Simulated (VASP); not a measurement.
Set up this calculation in VASP 6.6.1, as the native input.

```
Task                   : single point
Functional             : PBEsol
Potentials or basis    : VASP PAW PBE potentials, release 64 (Mg_sv, O)
Cutoff                 : 840 eV
k mesh                 : 12 × 12 × 12
Occupations            : gaussian, width 0.05 eV
Spin                   : no spin polarisation
Dipole correction      : no
Further INCAR settings : ALGO = Normal; EDIFF = 1e-06; NBANDS = 18
```

The structure of MgO2 lies in POSCAR:

```
MgO2
1.0
    1.5806896008      0.9126115665      3.5463885580
   -1.5806896008      0.9126115665      3.5463885580
    0.0000000000     -1.8252231330      3.5463885580
Mg O
1 2
Direct
    0.0000000000      0.0000000000      0.0000000000
    0.4287860000      0.4287860000      0.4287860000
    0.5712140000      0.5712140000      0.5712140000
```

This cell differs from its parent crystal: strain -0.015 along x and y, +0.015 along z.

These files were run (other wordings do the same):

INCAR

```
SYSTEM = MgO2
ALGO     = Normal         ! electronic algorithm
EDIFF    = 1E-6           ! SCF threshold, eV
ENCUT    = 840            ! plane-wave cutoff, eV
GGA      = PS             ! functional
GGA_COMPAT= .False.      
ISIF     = 2              ! what is computed and relaxed
ISMEAR   = 0              ! smearing method
LASPH    = .True.         ! aspherical terms in the spheres
LCHARG   = .False.        ! write CHGCAR
LREAL    = .False.        ! projectors in reciprocal space
LWAVE    = .False.        ! write WAVECAR
NBANDS   = 18             ! bands
NELM     = 120            ! most SCF steps
PREC     = Accurate       ! precision mode
SIGMA    = 0.05           ! smearing width, eV
```

KPOINTS

```
k-points
0
Gamma
  12 12 12
  0 0 0
```

Potentials or basis: VASP PAW PBE potentials, release 64 (Mg_sv, O).

Run with:

```bash
$ cat potpaw_PBE.64/Mg_sv/POTCAR potpaw_PBE.64/O/POTCAR > POTCAR
$ mpirun -np 1 vasp_std > vasp.out
```

It gave:

```yaml
Pressure: -4.1 GPa
Largest_force: 0.730 eV/Å
Band_gap_on_the_k_mesh: 1.86 eV
```

Caveat: the cell differs from its parent crystal (strain -0.015 along x and y, +0.015 along z); the stress differs along the axes, from -13 to 0 GPa; the PAW data sets were made with another functional, which shifts forces and pressure a little.

It took 3.3 min on 1 thread of Intel(R) Xeon(R) Platinum 8259CL CPU @ 2.50GHz (Skylake/Cascade Lake) (shared host), peak memory 0.37 GiB.
